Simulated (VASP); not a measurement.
# In6As (R-3m) in VASP: single point with PBE

Aim: the single point of In6As with PBE.

Program: VASP 6.6.1. These are calculated values, not measurements. Logs are shortened: lines on timing, memory, paths and dates and some standing lists are left out, and cuts for length are marked.

## Step 1: The cell of the first run

Symmetry: R-3m, No. 166, trigonal system. Conventional cell: a = 9.291 Å, b = 9.291 Å, c = 9.200 Å, α = 90.00°, β = 90.00°, γ = 120.00°. Within 4.0 Å of In (site symmetry 2) lie 1 As at 3.02 Å and 5 In at 3.02 to 3.26 Å. Within 4.0 Å of As (site symmetry -3m) lie 6 In at 3.02 Å.

The cell was generated, and may not be a known phase.

## Step 2: Single point, PBE

Input file INCAR:

```
PREC     = Accurate       # precision mode
ENCUT    = 500            # plane-wave cutoff, eV
EDIFF    = 1E-6           # SCF threshold, eV
ISMEAR   = 0              # smearing method
SIGMA    = 0.2            # smearing width, eV
LREAL    = F              # projectors in reciprocal space
LASPH    = T              # aspherical terms in the spheres
NELM     = 120            # most SCF steps
ALGO     = Normal         # electronic algorithm
ISIF     = 2              # what is computed and relaxed
LWAVE    = F              # write WAVECAR
LCHARG   = F              # write CHGCAR
GGA      = PE             # functional
NBANDS   = 50             # bands
GGA_COMPAT= F
```

Input file KPOINTS:

```
Automatic mesh
0
Gamma
  3 3 3
```

Input file POSCAR:

```
In6As
1.0
    4.6453599111      2.6819997952      3.0666529326
   -4.6453599111      2.6819997952      3.0666529326
    0.0000000000     -5.3639995903      3.0666529326
In As
6 1
Direct
    0.3246031328      0.6753968672      0.0000000000
    0.0000000000      0.3246031328      0.6753968672
    0.6753968672      0.0000000000      0.3246031328
    0.6753968672      0.3246031328      0.0000000000
    0.0000000000      0.6753968672      0.3246031328
    0.3246031328      0.0000000000      0.6753968672
    0.0000000000      0.0000000000      0.0000000000
```

Potentials or basis: VASP PAW PBE potentials, release 64 (In_d, As).

The run is started by

```console
$ cat potpaw_PBE.64/In_d/POTCAR potpaw_PBE.64/As/POTCAR > POTCAR
$ mpirun -np 1 vasp_std > vasp.out
```

OUTCAR:

```text
PREC = Accurate
   ENCUT = 500
   EDIFF = 1E-6
   ISMEAR = 0
   LREAL = F
   LASPH = T
   NELM = 120
   ISIF = 2
   GGA = PE

 ion  position               nearest neighbor table
   1  0.325  0.675  0.000-   7 3.02   6 3.02   5 3.02   3 3.07   2 3.07   4 3.26
   2  0.000  0.325  0.675-   6 3.02   4 3.02   7 3.02   3 3.07   1 3.07   5 3.26
   3  0.675  0.000  0.325-   5 3.02   4 3.02   7 3.02   2 3.07   1 3.07   6 3.26
   4  0.675  0.325  0.000-   7 3.02   3 3.02   2 3.02   6 3.07   5 3.07   1 3.26
   5  0.000  0.675  0.325-   3 3.02   1 3.02   7 3.02   6 3.07   4 3.07   2 3.26
   6  0.325  0.000  0.675-   2 3.02   1 3.02   7 3.02   5 3.07   4 3.07   3 3.26
   7  0.000  0.000  0.000-   1 3.02   4 3.02   3 3.02   2 3.02   5 3.02   6 3.02

  LATTYP: Found a trigonal (rhomboedric) cell.
 ALAT       =     6.1787419281
 COS(alpha) =    -0.1304949297

  Lattice vectors:

 A1 = (   4.6453599111,   2.6819997952,   3.0666529326)
 A2 = (  -4.6453599111,   2.6819997952,   3.0666529326)
 A3 = (   0.0000000000,  -5.3639995903,   3.0666529326)

Analysis of symmetry for initial positions (statically):
=====================================================================
 Subroutine PRICEL returns:
 Original cell was already a primitive cell.

 Routine SETGRP: Setting up the symmetry group for a
 trigonal (rhombohedral) supercell.

 Subroutine GETGRP returns: Found 12 space group operations
 (whereof 12 operations were pure point group operations)
 out of a pool of 12 trial point group operations.

The static configuration has the point symmetry D_3d.

Analysis of symmetry for dynamics (positions and initial velocities):
=====================================================================
 Subroutine PRICEL returns:
 Original cell was already a primitive cell.

 Routine SETGRP: Setting up the symmetry group for a
 trigonal (rhombohedral) supercell.

 Subroutine GETGRP returns: Found 12 space group operations
 (whereof 12 operations were pure point group operations)
 out of a pool of 12 trial point group operations.

The dynamic configuration has the point symmetry D_3d.

 Subroutine INISYM returns: Found 12 space group operations
 (whereof 12 operations are pure point group operations),
 and found     1 'primitive' translations

----------------------------------------------------------------------------------------

                                     Primitive cell

  volume of cell :     229.2419

  direct lattice vectors                    reciprocal lattice vectors
     4.645359911  2.681999795  3.066652933     0.107634287  0.062142684  0.108696139
    -4.645359911  2.681999795  3.066652933    -0.107634287  0.062142684  0.108696139
     0.000000000 -5.363999590  3.066652933     0.000000000 -0.124285369  0.108696139

  length of vectors
     6.178741928  6.178741928  6.178741928     0.165111185  0.165111185  0.165111185

  position of ions in fractional coordinates (direct lattice)
     0.324603133  0.675396867  0.000000000
     0.000000000  0.324603133  0.675396867
     0.675396867  0.000000000  0.324603133
     0.675396867  0.324603133  0.000000000
     0.000000000  0.675396867  0.324603133
     0.324603133  0.000000000  0.675396867
     0.000000000  0.000000000  0.000000000

  ion indices of the primitive-cell ions
   primitive index   ion index
                 1           1
                 2           2
                 3           3
                 4           4
                 5           5
                 6           6
                 7           7

----------------------------------------------------------------------------------------

 KPOINTS: Automatic mesh

Automatic generation of k-mesh.
 Grid dimensions read from file:
 generate k-points for:    3    3    3

 Generating k-lattice:

  Cartesian coordinates                     Fractional coordinates (reciprocal lattice)
     0.035878096  0.020714228  0.036232046     0.333333333  0.000000000  0.000000000
    -0.035878096  0.020714228  0.036232046     0.000000000  0.333333333  0.000000000
     0.000000000 -0.041428456  0.036232046     0.000000000  0.000000000  0.333333333

  Length of vectors
     0.055037062  0.055037062  0.055037062

  Shift w.r.t. Gamma in fractional coordinates (k-lattice)
     0.000000000  0.000000000  0.000000000

 Subroutine IBZKPT returns following result:
 ===========================================

 Found      6 irreducible k-points:

 Following reciprocal coordinates:
            Coordinates               Weight
  0.000000  0.000000  0.000000      1.000000
  0.333333  0.000000 -0.000000      6.000000
  0.333333  0.333333 -0.000000      6.000000
 -0.333333  0.333333  0.000000      6.000000
  0.333333  0.333333  0.333333      2.000000
 -0.333333  0.333333  0.333333      6.000000
   k-points           NKPTS =      6   k-points in BZ     NKDIM =      6   number of bands    NBANDS=     50
   number of dos      NEDOS =    301   number of ions     NIONS =      7
   total plane-waves  NPLWV = 110592
   dimension x,y,z NGX =    48 NGY =   48 NGZ =   48
   dimension x,y,z NGXF=    96 NGYF=   96 NGZF=   96
   ions per type =               6   1
   NGX,Y,Z   is equivalent  to a cutoff of  12.91, 12.91, 12.91 a.u.
   NGXF,Y,Z  is equivalent  to a cutoff of  25.83, 25.83, 25.83 a.u.
 SYSTEM =  unknown system
   PREC   = accura    normal or accurate (medium, high low for compatibility)
   ISTART =      0    job   : 0-new  1-cont  2-samecut
   ICHARG =      2    charge: 1-file 2-atom 10-const
   ISPIN  =      1    spin polarized calculation?
   LNONCOLLINEAR =      F non collinear calculations
   LSORBIT =      F    spin-orbit coupling
   LASPH  =      T    aspherical Exc in radial PAW
   ENCUT  =  500.0 eV  36.75 Ry    6.06 a.u.  11.27 11.27 11.27*2*pi/ulx,y,z
   NELM   =    120;   NELMIN=  2; NELMDL= -5     # of ELM steps
   EDIFF  = 0.1E-05   stopping-criterion for ELM
   LREAL  =      F    real-space projection
   EDIFFG = 0.1E-04   stopping-criterion for IOM
   NSW    =      0    number of steps for IOM
   IBRION =     -1    ionic relax: 0-MD 1-quasi-New 2-CG
   NFREE  =      0    steps in history (QN), initial steepest desc. (CG)
   ISIF   =      2    stress and relaxation
   ISYM   =      2    0-nonsym 1-usesym 2-fastsym
   POTIM  = 0.5000    time-step for ionic-motion
   TEBEG  =    0.0;   TEEND  =   0.0 temperature during run
   PSTRESS=    0.0 pullay stress
   NELECT =      83.0000    total number of electrons
   NUPDOWN=      -1.0000    fix difference up-down
   EMIN   =  10.00;   EMAX   =-10.00  energy-range for DOS
   EFERMI =   0.00;   METHOD = LEGACY
   ISMEAR =     0;   SIGMA  =   0.20  broadening in eV -4-tet -1-fermi 0-gaus
   EFERMI_NEDOS =   21; number of points for ismear=-14 and -15
   IALGO  =     38    algorithm
   IMIX   =      4    mixing-type and parameters
     AMIX     =   0.40;   BMIX     =  1.00
     AMIX_MAG =   1.60;   BMIX_MAG =  1.00
  volume/ion in A,a.u.               =      32.75       221.00
  Fermi-wavevector in a.u.,A,eV,Ry     =   1.166817  2.204965 18.523824  1.361463
  Thomas-Fermi vector in A             =   2.303326
   LORBIT       =      0    0 simple, 1 ext, 2 COOP (PROOUT), +10 PAW based schemes
   GGA     = PE    functional components
   LHFCALC =     F    Hartree Fock is set to
   AEXX    =    0.0000 exact exchange contribution
   IVDW    =     0    specifies the selected vdW correction
   LEPSILON=     F    determine dielectric tensor
   LRPA    =     F    only Hartree local field effects (RPA)
 non-spin polarized calculation
 Gauss-broadening in eV      SIGMA  =   0.20
  energy-cutoff  :      500.00
  volume of cell :      229.24
 maximum number of plane-waves:      5826
 NGX is ok and might be reduce to    48

 number of electron      83.0000027 magnetization

 Free energy of the ion-electron system (eV)
  ---------------------------------------------------
  ext. energy  EPLUGINS =         0.00000000
  ---------------------------------------------------
  free energy    TOTEN  =       -18.60777300 eV

  energy without entropy =      -18.55556591  energy(sigma->0) =      -18.58166945

 E-fermi :   4.5448     XC(G=0):  -8.8185

 val. band max:        4.3712237487   @ k =  -0.3333   0.3333   0.0000
 cond. band min:       4.6422078483   @ k =   0.3333   0.0000  -0.0000
 fundamental gap:      0.2709840996
 Fermi energy:         4.5448184510

 k-point     1 :       0.0000    0.0000    0.0000
  band No.  band energies     occupation
      1     -10.3243      2.00000
      2     -10.1388      2.00000
      3     -10.1349      2.00000
      4     -10.1215      2.00000
      5     -10.0594      2.00000
      6     -10.0333      2.00000
[... 42 lines left out ...]
     49       8.8242      0.00000
     50       8.8524      0.00000

 k-point     2 :       0.3333    0.0000   -0.0000
  band No.  band energies     occupation
      1     -10.2561      2.00000
      2     -10.1293      2.00000
      3     -10.1088      2.00000
      4     -10.1047      2.00000
      5     -10.0907      2.00000
      6     -10.0859      2.00000
[... 42 lines left out ...]
     49       8.0795      0.00000
     50       8.5647      0.00000

 k-point     3 :       0.3333    0.3333   -0.0000
  band No.  band energies     occupation
      1     -10.2121      2.00000
      2     -10.1905      2.00000
      3     -10.1333      2.00000
      4     -10.1169      2.00000
      5     -10.0907      2.00000
      6     -10.0791      2.00000
[... 42 lines left out ...]
     49       8.7503      0.00000
     50       9.2173      0.00000

 k-point     4 :      -0.3333    0.3333    0.0000
  band No.  band energies     occupation
      1     -10.2929      2.00000
      2     -10.2003      2.00000
      3     -10.1039      2.00000
      4     -10.0816      2.00000
      5     -10.0668      2.00000
      6     -10.0533      2.00000
[... 42 lines left out ...]
     49       7.8801      0.00000
     50       8.4108      0.00000

 k-point     5 :       0.3333    0.3333    0.3333
  band No.  band energies     occupation
      1     -10.2488      2.00000
      2     -10.2488      2.00000
      3     -10.1707      2.00000
      4     -10.1371      2.00000
      5     -10.0417      2.00000
      6     -10.0233      2.00000
[... 42 lines left out ...]
     49       7.6949      0.00000
     50       9.0169      0.00000

 k-point     6 :      -0.3333    0.3333    0.3333
  band No.  band energies     occupation
      1     -10.2292      2.00000
      2     -10.1624      2.00000
      3     -10.1325      2.00000
      4     -10.1288      2.00000
      5     -10.0881      2.00000
      6     -10.0782      2.00000
[... 42 lines left out ...]
     49       8.4011      0.00000
     50       8.6021      0.00000

------------------------ aborting loop because EDIFF is reached ----------------------------------------

  FORCE on cell =-STRESS in cart. coord.  units (eV):
  Direction    XX          YY          ZZ          XY          YZ          ZX
  --------------------------------------------------------------------------------------
  -------------------------------------------------------------------------------------
  Total        0.7522528      0.7522528     -0.6194475      0.0000000     -0.0000000      0.0000000
  in kB        5.2575134      5.2575134     -4.3293342      0.0000000     -0.0000000      0.0000000
  external PRESSURE =       2.0618975 kB  Pullay stress =       0.0000000 kB

 VOLUME and BASIS-vectors are now :
 -----------------------------------------------------------------------------
  energy-cutoff  :      500.00
  volume of cell :      229.24
      direct lattice vectors                 reciprocal lattice vectors
     4.645359911  2.681999795  3.066652933     0.107634287  0.062142684  0.108696139
    -4.645359911  2.681999795  3.066652933    -0.107634287  0.062142684  0.108696139
     0.000000000 -5.363999590  3.066652933     0.000000000 -0.124285369  0.108696139

 POSITION                                       TOTAL-FORCE (eV/Angst)
 -----------------------------------------------------------------------------------
     -1.62956      2.68200      3.06665         0.013454      0.000000      0.000000
     -1.50790     -2.75224      3.06665        -0.006727      0.011652     -0.000000
      3.13746      0.07024      3.06665        -0.006727     -0.011652     -0.000000
      1.62956      2.68200      3.06665        -0.013454      0.000000     -0.000000
     -3.13746      0.07024      3.06665         0.006727     -0.011652     -0.000000
      1.50790     -2.75224      3.06665         0.006727      0.011652     -0.000000
      0.00000      0.00000      0.00000         0.000000      0.000000     -0.000000
 -----------------------------------------------------------------------------------
    total drift:                               -0.000000     -0.000000      0.000000

  FREE ENERGIE OF THE ION-ELECTRON SYSTEM (eV)
  ---------------------------------------------------
  free  energy   TOTEN  =       -18.6077729987 eV

  energy  without entropy=      -18.5555659105  energy(sigma->0) =      -18.58166945
```

Wall time 73 s (1 thread of Intel Xeon 8481C, shared host); peak memory 0.33 GiB.

What came out:

| Item | Value |
| --- | --- |
| Free energy | -18.6078 eV |
| Pressure | 0.2 GPa |
| Largest force | 0.013 eV/Å |
| Band gap on the k mesh | zero (an odd number of electrons rules out a gap without spin polarisation) |

Forces on the atoms (eV/Å):
```
In   0.013  0.000  0.000
In  -0.007  0.012  0.000
In  -0.007 -0.012  0.000
In  -0.013  0.000  0.000
In   0.007 -0.012  0.000
In   0.007  0.012  0.000
As   0.000  0.000  0.000
```

Stress tensor (GPa, compression positive):
```
 0.53  0.00  0.00
 0.00  0.53  0.00
 0.00  0.00 -0.43
```

Levels at points of the mesh, in eV from the Fermi level:
| k point | band 39 | band 40 | band 41 | band 42 | band 43 | band 44 |
| --- | --- | --- | --- | --- | --- | --- |
| (0.00, 0.00, 0.00) | -0.78 | -0.78 | -0.75 | -0.75 | 0.51 | 0.65 |

Caveat: spin-orbit coupling is left out, which moves the levels of the heavy elements.

The gap in the log of VASP goes by the Fermi energy; the results here count the filled bands.